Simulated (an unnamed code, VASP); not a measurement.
## One calculation of Re, two programs

```
CELL_PARAMETERS angstrom
2.84891 0.00000 0.00000
-1.42446 2.46723 0.00000
0.00000 0.00000 4.48422
ATOMIC_POSITIONS crystal
Re 0.33333 0.66667 0.22832
Re 0.66667 0.33333 0.77168
```

Change from the starting cell: mode 4 frozen in at -0.097 Å, equal normal strain along x and y +0.0267.

Alike in both runs: task single point; functional PBE; k mesh 18 × 18 × 10; occupations gaussian, width 0.15 eV; no spin polarisation.

|  | VASP | unnamed code |
| --- | --- | --- |
| version | VASP 6.6.1 | unnamed code |
| potentials or method | VASP PAW PBE potentials, release 64 (Re) | scalar-relativistic, plane waves, PAW |
| plane-wave cutoff (eV) | 520 | 420 |
| valence electrons in the cell | 14 | 30 |

The unnamed code gave:

- gap on the k mesh at the Fermi level (eV): none
- pressure (GPa): -11.6
- traceless stress, the component that is largest in VASP (GPa): 8.86
- rms of the force components (eV/Å): 0.731

What did VASP give for the same quantities?

gap on the k mesh at the Fermi level (eV): none; pressure (GPa): -12.4; traceless stress, the component that is largest in VASP (GPa): 8.58; rms of the force components (eV/Å): 0.679.

Atom by atom the forces differ by 0.051 eV/Å (rms over components). A gap of «none» marks a metal or a gap that the smearing closes. The functional is the same, so the differences come from potentials, cutoffs and numerics. VASP's potentials hold 14 valence electrons a cell and the unnamed code's 30, so a difference there can come from the potentials and not from the codes.

Spin-orbit coupling is off throughout.

How long it took:

|  | VASP | unnamed code |
| --- | --- | --- |
| wall time | not given | 8.6 s |
| run on | 1 core | 1 thread |
| processor | Intel Xeon 6975P-C (Granite Rapids) | Arm Neoverse V1 |
| launch command | `mpirun -np 1 vasp_std > vasp.out` | `dft run input.yaml --threads 1 --pin off --max-ram 2048MiB --backend cpu --events-out ev --progress --plain --runs-dir out` |

Each time is that of a single run on a host shared with other jobs, which can slow it. A run may also have computed things that aren't shown. The unnamed code was a development build. These times show the scale of the cost.
